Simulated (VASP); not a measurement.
# Fe3Ge (Pm-3m) in VASP: single point with r2SCAN

Aim: the single point of Fe3Ge with r2SCAN.

Everything below comes from runs of VASP 6.6.1. Logs are shortened: lines on timing, memory, paths and dates and some standing lists are left out, and cuts for length are marked.

### Step 1. The cell of the first run

The structure is cubic, space group Pm-3m (No. 221). Conventional cell: a = 3.974 Å, b = 3.974 Å, c = 3.974 Å, α = 90.00°, β = 90.00°, γ = 90.00°. Ge (site symmetry m-3m) has 12 Fe at 2.81 Å within 3.7 Å. Within 3.7 Å of Fe (site symmetry 4/mmm) lie 4 Ge at 2.81 Å and 8 Fe at 2.81 Å.

### Step 2. Single point, r2SCAN

Contents of POSCAR:

```
Fe3Ge
1.0
    3.9743166900      0.0000000000      0.0000000000
    0.0000000000      3.9743166900      0.0000000000
    0.0000000000      0.0000000000      3.9743166900
Ge Fe
1 3
Direct
    0.0000000000      0.0000000000      0.0000000000
    0.0000000000      0.5000000000      0.5000000000
    0.5000000000      0.0000000000      0.5000000000
    0.5000000000      0.5000000000      0.0000000000
```

Contents of INCAR.step1:

```
SYSTEM = Fe3Ge
PREC = Accurate ; ENCUT = 660
ISMEAR = 1 ; SIGMA = 0.093
LREAL = .False. ; LASPH = .True.
NELM = 120 ; NBANDS = 27
GGA = PE ; ALGO = Normal
EDIFF = 1E-5 ; LWAVE = .True.
LCHARG = .False. ; GGA_COMPAT = .False.
```

Contents of INCAR.step2:

```
SYSTEM = Fe3Ge
PREC = Accurate ; ENCUT = 660
EDIFF = 1E-6 ; ISMEAR = 1
SIGMA = 0.093 ; LREAL = .False.
LASPH = .True. ; NELM = 120
ALGO = Normal ; ISIF = 2
LWAVE = .False. ; LCHARG = .False.
METAGGA = R2SCAN ; LMIXTAU = .True.
NBANDS = 27 ; ISTART = 1
GGA_COMPAT = .False.
```

Contents of KPOINTS:

```
Automatic mesh
0
Gamma
  9 9 9
  0 0 0
```

Potentials or basis: VASP PAW PBE potentials, release 64 (Ge_d, Fe).

Run with:

```sh
cat potpaw_PBE.64/Ge_d/POTCAR potpaw_PBE.64/Fe/POTCAR > POTCAR
cp INCAR.step1 INCAR
mpirun -np 1 vasp_std > vasp.out
cp INCAR.step2 INCAR
mpirun -np 1 vasp_std > vasp.out
```

OUTCAR:

```text
SYSTEM = Fe3Ge
   PREC = Accurate
   ENCUT = 660
   EDIFF = 1E-6
   ISMEAR = 1
   LREAL = .False.
   LASPH = .True.
   NELM = 120
   ISIF = 2
   METAGGA = R2SCAN
   ISTART = 1

 ion  position               nearest neighbor table
   1  0.000  0.000  0.000-   2 2.81   3 2.81   4 2.81   2 2.81   3 2.81   2 2.81   4 2.81   2 2.81
                             3 2.81   4 2.81   3 2.81   4 2.81
   2  0.000  0.500  0.500-   1 2.81   3 2.81   4 2.81   1 2.81   4 2.81   1 2.81   3 2.81   1 2.81
                             3 2.81   4 2.81   4 2.81   3 2.81
   3  0.500  0.000  0.500-   1 2.81   2 2.81   4 2.81   1 2.81   4 2.81   2 2.81   4 2.81   4 2.81
                             1 2.81   2 2.81   1 2.81   2 2.81
   4  0.500  0.500  0.000-   1 2.81   2 2.81   3 2.81   2 2.81   3 2.81   1 2.81   3 2.81   3 2.81
                             1 2.81   2 2.81   2 2.81   1 2.81

  LATTYP: Found a simple cubic cell.
 ALAT       =     3.9743166900

  Lattice vectors:

 A1 = (   3.9743166900,   0.0000000000,   0.0000000000)
 A2 = (   0.0000000000,   3.9743166900,   0.0000000000)
 A3 = (   0.0000000000,   0.0000000000,   3.9743166900)

Analysis of symmetry for initial positions (statically):
=====================================================================
 Subroutine PRICEL returns:
 Original cell was already a primitive cell.

 Routine SETGRP: Setting up the symmetry group for a
 simple cubic supercell.

 Subroutine GETGRP returns: Found 48 space group operations
 (whereof 48 operations were pure point group operations)
 out of a pool of 48 trial point group operations.

The static configuration has the point symmetry O_h .

Analysis of symmetry for dynamics (positions and initial velocities):
=====================================================================
 Subroutine PRICEL returns:
 Original cell was already a primitive cell.

 Routine SETGRP: Setting up the symmetry group for a
 simple cubic supercell.

 Subroutine GETGRP returns: Found 48 space group operations
 (whereof 48 operations were pure point group operations)
 out of a pool of 48 trial point group operations.

The dynamic configuration has the point symmetry O_h .

 Subroutine INISYM returns: Found 48 space group operations
 (whereof 48 operations are pure point group operations),
 and found     1 'primitive' translations

----------------------------------------------------------------------------------------

                                     Primitive cell

  volume of cell :      62.7751

  direct lattice vectors                    reciprocal lattice vectors
     3.974316690  0.000000000  0.000000000     0.251615580  0.000000000  0.000000000
     0.000000000  3.974316690  0.000000000     0.000000000  0.251615580  0.000000000
     0.000000000  0.000000000  3.974316690     0.000000000  0.000000000  0.251615580

  length of vectors
     3.974316690  3.974316690  3.974316690     0.251615580  0.251615580  0.251615580

  position of ions in fractional coordinates (direct lattice)
     0.000000000  0.000000000  0.000000000
     0.000000000  0.500000000  0.500000000
     0.500000000  0.000000000  0.500000000
     0.500000000  0.500000000  0.000000000

  ion indices of the primitive-cell ions
   primitive index   ion index
                 1           1
                 2           2
                 3           3
                 4           4

----------------------------------------------------------------------------------------

 KPOINTS: Automatic mesh

Automatic generation of k-mesh.
 Grid dimensions read from file:
 generate k-points for:    9    9    9

 Generating k-lattice:

  Cartesian coordinates                     Fractional coordinates (reciprocal lattice)
     0.027957287  0.000000000  0.000000000     0.111111111  0.000000000  0.000000000
     0.000000000  0.027957287  0.000000000     0.000000000  0.111111111  0.000000000
     0.000000000  0.000000000  0.027957287     0.000000000  0.000000000  0.111111111

  Length of vectors
     0.027957287  0.027957287  0.027957287

  Shift w.r.t. Gamma in fractional coordinates (k-lattice)
     0.000000000  0.000000000  0.000000000

 Subroutine IBZKPT returns following result:
 ===========================================

 Found     35 irreducible k-points:

 Following reciprocal coordinates:
            Coordinates               Weight
  0.000000  0.000000  0.000000      1.000000
  0.111111  0.000000  0.000000      6.000000
  0.222222  0.000000  0.000000      6.000000
  0.333333  0.000000  0.000000      6.000000
  0.444444  0.000000  0.000000      6.000000
  0.111111  0.111111  0.000000     12.000000
[... 16 lines left out ...]
  0.333333  0.333333  0.111111     24.000000
  0.444444  0.333333  0.111111     48.000000
 [... further k-points ...]
   k-points           NKPTS =     35   k-points in BZ     NKDIM =     35   number of bands    NBANDS=     27
   number of dos      NEDOS =    301   number of ions     NIONS =      4
   total plane-waves  NPLWV =  46656
   dimension x,y,z NGX =    36 NGY =   36 NGZ =   36
   dimension x,y,z NGXF=    72 NGYF=   72 NGZF=   72
   ions per type =               1   3
   NGX,Y,Z   is equivalent  to a cutoff of  15.06, 15.06, 15.06 a.u.
   NGXF,Y,Z  is equivalent  to a cutoff of  30.12, 30.12, 30.12 a.u.
 SYSTEM =  Fe3Ge
   PREC   = accura    normal or accurate (medium, high low for compatibility)
   ISTART =      1    job   : 0-new  1-cont  2-samecut
   ICHARG =      0    charge: 1-file 2-atom 10-const
   ISPIN  =      1    spin polarized calculation?
   LNONCOLLINEAR =      F non collinear calculations
   LSORBIT =      F    spin-orbit coupling
   LASPH  =      T    aspherical Exc in radial PAW
   ENCUT  =  660.0 eV  48.51 Ry    6.96 a.u.   8.33  8.33  8.33*2*pi/ulx,y,z
   NELM   =    120;   NELMIN=  2; NELMDL=  0     # of ELM steps
   EDIFF  = 0.1E-05   stopping-criterion for ELM
   LREAL  =      F    real-space projection
   EDIFFG = 0.1E-04   stopping-criterion for IOM
   NSW    =      0    number of steps for IOM
   IBRION =     -1    ionic relax: 0-MD 1-quasi-New 2-CG
   NFREE  =      0    steps in history (QN), initial steepest desc. (CG)
   ISIF   =      2    stress and relaxation
   ISYM   =      2    0-nonsym 1-usesym 2-fastsym
   POTIM  = 0.5000    time-step for ionic-motion
   TEBEG  =    0.0;   TEEND  =   0.0 temperature during run
   PSTRESS=    0.0 pullay stress
   NELECT =      38.0000    total number of electrons
   NUPDOWN=      -1.0000    fix difference up-down
   EMIN   =  10.00;   EMAX   =-10.00  energy-range for DOS
   EFERMI =   0.00;   METHOD = LEGACY
   ISMEAR =     1;   SIGMA  =   0.09  broadening in eV -4-tet -1-fermi 0-gaus
   EFERMI_NEDOS =   21; number of points for ismear=-14 and -15
   IALGO  =     38    algorithm
   IMIX   =      4    mixing-type and parameters
     AMIX     =   0.40;   BMIX     =  1.00
     AMIX_MAG =   1.60;   BMIX_MAG =  1.00
  volume/ion in A,a.u.               =      15.69       105.91
  Fermi-wavevector in a.u.,A,eV,Ry     =   1.384863  2.617012 26.093882  1.917846
  Thomas-Fermi vector in A             =   2.509327
   LORBIT       =      0    0 simple, 1 ext, 2 COOP (PROOUT), +10 PAW based schemes
   METAGGA = R2SCAN    functional components
   LHFCALC =     F    Hartree Fock is set to
   AEXX    =    0.0000 exact exchange contribution
   IVDW    =     0    specifies the selected vdW correction
   LEPSILON=     F    determine dielectric tensor
   LRPA    =     F    only Hartree local field effects (RPA)
 non-spin polarized calculation
 Methfessel and Paxton  Order N= 1 SIGMA  =   0.09
  energy-cutoff  :      660.00
  volume of cell :       62.78
 maximum number of plane-waves:      2469
 NGX is ok and might be reduce to    36

 number of electron      38.0000010 magnetization

 Free energy of the ion-electron system (eV)
  ---------------------------------------------------
  ext. energy  EPLUGINS =         0.00000000
  ---------------------------------------------------
  free energy    TOTEN  =       -50.92154393 eV

  energy without entropy =      -50.91514945  energy(sigma->0) =      -50.91941244

 E-fermi :   4.2732     XC(G=0): -12.6205

 val. band max:        4.2728651092   @ k =   0.3333   0.3333   0.3333
 cond. band min:       4.2732514110   @ k =   0.1111   0.1111   0.0000
 fundamental gap:      0.0003863018
 Fermi energy:         4.2732087169

 k-point     1 :       0.0000    0.0000    0.0000
  band No.  band energies     occupation
      1     -20.8419      2.00000
      2     -20.8419      2.00000
      3     -20.8407      2.00000
      4     -20.8407      2.00000
      5     -20.8407      2.00000
      6      -6.2460      2.00000
[... 19 lines left out ...]
     26      10.6289      0.00000
     27      10.6289      0.00000

 k-point     2 :       0.1111    0.0000    0.0000
  band No.  band energies     occupation
      1     -20.8418      2.00000
      2     -20.8411      2.00000
      3     -20.8407      2.00000
      4     -20.8407      2.00000
      5     -20.8406      2.00000
      6      -6.1434      2.00000
[... 19 lines left out ...]
     26      10.6394      0.00000
     27      10.9237      0.00000

 k-point     3 :       0.2222    0.0000    0.0000
  band No.  band energies     occupation
      1     -20.8415      2.00000
      2     -20.8408      2.00000
      3     -20.8408      2.00000
      4     -20.8405      2.00000
      5     -20.8390      2.00000
      6      -5.8510      2.00000
[... 19 lines left out ...]
     26      10.6717      0.00000
     27      11.2577      0.00000

 k-point     4 :       0.3333    0.0000    0.0000
  band No.  band energies     occupation
      1     -20.8412      2.00000
      2     -20.8410      2.00000
      3     -20.8410      2.00000
      4     -20.8405      2.00000
      5     -20.8365      2.00000
      6      -5.4318      2.00000
[... 19 lines left out ...]
     26      10.7227      0.00000
     27      10.8246      0.00000
[... 516 lines left out ...]
      4     -20.8386      2.00000
      5     -20.8337      2.00000
      6      -4.6950      2.00000
[... 19 lines left out ...]
     26       9.5037      0.00000
     27      10.2352      0.00000

 k-point    23 :       0.3333    0.3333    0.1111
  band No.  band energies     occupation
      1     -20.8427      2.00000
      2     -20.8411      2.00000
      3     -20.8411      2.00000
      4     -20.8378      2.00000
      5     -20.8336      2.00000
      6      -4.6796      2.00000
[... 19 lines left out ...]
     26      10.4417      0.00000
     27      10.6405      0.00000

 k-point    24 :       0.4444    0.3333    0.1111
  band No.  band energies     occupation
      1     -20.8433      2.00000
      2     -20.8413      2.00000
      3     -20.8411      2.00000
      4     -20.8375      2.00000
      5     -20.8324      2.00000
      6      -4.4075      2.00000
[... 19 lines left out ...]
     26      10.1095      0.00000
     27      10.7693      0.00000

 [... further k-points ...]
[... 5 lines left out ...]
  --------------------------------------------------------------------------------------
  -------------------------------------------------------------------------------------
  Total      -15.6258334    -15.6258334    -15.6258334     -0.0000000      0.0000000     -0.0000000
  in kB     -398.8102949   -398.8102949   -398.8102949     -0.0000000      0.0000000     -0.0000000
  external PRESSURE =    -398.8102949 kB  Pullay stress =       0.0000000 kB

 VOLUME and BASIS-vectors are now :
 -----------------------------------------------------------------------------
  energy-cutoff  :      660.00
  volume of cell :       62.78
      direct lattice vectors                 reciprocal lattice vectors
     3.974316690  0.000000000  0.000000000     0.251615580  0.000000000  0.000000000
     0.000000000  3.974316690  0.000000000     0.000000000  0.251615580  0.000000000
     0.000000000  0.000000000  3.974316690     0.000000000  0.000000000  0.251615580

 POSITION                                       TOTAL-FORCE (eV/Angst)
 -----------------------------------------------------------------------------------
      0.00000      0.00000      0.00000         0.000000      0.000000      0.000000
      0.00000      1.98716      1.98716         0.000000      0.000000      0.000000
      1.98716      0.00000      1.98716         0.000000      0.000000      0.000000
      1.98716      1.98716      0.00000         0.000000      0.000000      0.000000
 -----------------------------------------------------------------------------------
    total drift:                                0.000000      0.000000      0.000000

  FREE ENERGIE OF THE ION-ELECTRON SYSTEM (eV)
  ---------------------------------------------------
  free  energy   TOTEN  =       -50.9215439333 eV

  energy  without entropy=      -50.9151494504  energy(sigma->0) =      -50.91941244
```

Run time: 5.2 min. Hardware: 1 thread of Intel Xeon 8481C, shared host; peak memory 0.26 GiB.

Results:

| Item | Value |
| --- | --- |
| Free energy | -50.9215 eV |
| Pressure | -39.9 GPa |
| Band gap on the k mesh | zero (bands 19 and 20 overlap by 0.34 eV) |

Levels at points of the mesh, in eV from the Fermi level:
```csv
k point,band 16,band 17,band 18,band 19,band 20,band 21,band 22,band 23
"(0.00, 0.00, 0.00)",-0.30,-0.30,-0.30,0.21,0.21,0.50,0.77,0.77
```

Caveat: the cell stands under tension; the PAW data sets were made with another functional, which shifts forces and pressure a little; the run has no spin polarisation.
